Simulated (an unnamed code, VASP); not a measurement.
Two plane-wave programs on Al4Ag

Contents of INCAR:

```
ALGO = Normal
EDIFF = 1E-6
ENCUT = 500
GGA = PE
GGA_COMPAT = F
ISIF = 2
ISMEAR = 0
LASPH = T
LCHARG = F
LREAL = F
LWAVE = F
NBANDS = 20
NELM = 120
PREC = Accurate
SIGMA = 0.1
```

Contents of KPOINTS:

```
k-points
0
Gamma
  4 4 4
```

POSCAR

```
Al4Ag
1.0
   -2.7071985100      2.7071985100      2.7071985100
    2.7071985100     -2.7071985100      2.7071985100
    2.7071985100      2.7071985100     -2.7071985100
Al Ag
4 1
Direct
    0.0000000000      0.0000000000      0.5000000000
    0.5000000000      0.0000000000      0.0000000000
    0.5000000000      0.5000000000      0.5000000000
    0.0000000000      0.5000000000      0.0000000000
    0.0000000000      0.0000000000      0.0000000000
```

Input for the unnamed code:

```yaml
crystal:
  lattice:
    - [-2.70719851, 2.70719851, 2.70719851]
    - [2.70719851, -2.70719851, 2.70719851]
    - [2.70719851, 2.70719851, -2.70719851]
  atoms:
    - { symbol: Al, position: [0.0, 0.0, 0.5] }
    - { symbol: Al, position: [0.5, 0.0, 0.0] }
    - { symbol: Al, position: [0.5, 0.5, 0.5] }
    - { symbol: Al, position: [0.0, 0.5, 0.0] }
    - { symbol: Ag, position: [0.0, 0.0, 0.0] }
basis:
  ecutwfc: 420
kpoints:
  mp_grid: { grid: [4, 4, 4] }
hamiltonian:
  xc: pbe
scf:
  occupations: { method: gaussian, width: 0.1 }
  lower_state_search: "off"
output:
  forces: true
  stress: true
  eigenvalues: true
```

Alike in both runs: task single point; functional PBE; k mesh 4 × 4 × 4; occupations gaussian, width 0.1 eV; no spin polarisation.

|  | VASP | unnamed code |
| --- | --- | --- |
| version | VASP 6.6.1 | unnamed code |
| potentials or method | VASP PAW PBE potentials, release 64 (Al, Ag) | scalar-relativistic, plane waves, PAW |
| plane-wave cutoff (eV) | 500 | 420 |
| valence electrons in the cell | 23 | 31 |

|  | VASP | unnamed code | unnamed code less VASP |
| --- | --- | --- | --- |
| gap on the k mesh at the Fermi level (eV) | none | none | - |
| pressure (GPa) | 33.4 | 33.6 | +0.17 |

A gap of «none» marks a metal or a gap that the smearing closes. Both programs put the cell under a high pressure, so it lies far from rest at this level. VASP's potentials hold 23 valence electrons a cell and the unnamed code's 31, so a difference there can come from the potentials and not from the codes.

The k mesh is coarse, so the values compare programs but aren't converged.

Run times:

|  | unnamed code | VASP |
| --- | --- | --- |
| wall time | 0.74 s | not given |
| run on | 1 thread | 1 core |
| processor | Intel Xeon Platinum 8559C (Emerald Rapids) | Intel Xeon 8481C |
| launch command | `dft run input.yaml --threads 1 --pin off --max-ram 2048MiB --backend cpu --events-out ev --progress --plain --runs-dir out` | `mpirun -np 1 vasp_std > vasp.out` |

Each run was timed once on a shared host, so it is rough. A time includes anything else that the run computed. The unnamed code was a development build. These times show the scale of the cost.
